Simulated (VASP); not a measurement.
C2H2: single point with revPBE+D3(BJ)

The system is C2H2, in a box.

```
C H
1.0
    12.70486    0.00000    0.00000
     0.00000   13.20486    0.00000
     0.00000    0.00000   13.70486
C H
2 2
Direct
  0.47152 0.52246 0.47253
  0.53487 0.48772 0.52892
  0.41530 0.55320 0.42245
  0.59098 0.45690 0.57907
```

* Program: VASP 6.6.1
* Task: single point
* Functional: revPBE
* Dispersion: D3(BJ)
* Potentials or basis: VASP PAW PBE potentials, release 64 (C, H)
* Cutoff: 520 eV
* k mesh: 1 × 1 × 1
* Occupations: gaussian, width 0.005 eV
* Spin: no spin polarisation
* Dipole correction: no
* Further INCAR settings: ALGO = Normal; EDIFF = 1e-06; NBANDS = 13; NELMDL = -8

| Item | Value |
| --- | --- |
| Largest force | 0.384 eV/Å |
| Gap between the frontier levels | 6.72 eV |
| Dispersion energy per atom | -0.024 eV |

Forces on the atoms (eV/Å):
```
C   -0.256  0.144 -0.247
C    0.253 -0.145  0.249
H    0.012 -0.005  0.011
H   -0.009  0.006 -0.012
```

Levels at points of the mesh, in eV from the valence-band top:
```csv
k point,band 3,band 4,band 5,band 6,band 7,band 8
"(0.00, 0.00, 0.00)",-5.00,0.00,0.00,6.72,6.74,6.74
```

Wall time 2.6 min on 1 thread of Intel Xeon 8481C, on a shared host, peak memory 1.6 GiB.

Caveat: the PAW data sets were made with another functional, which shifts forces and pressure a little.
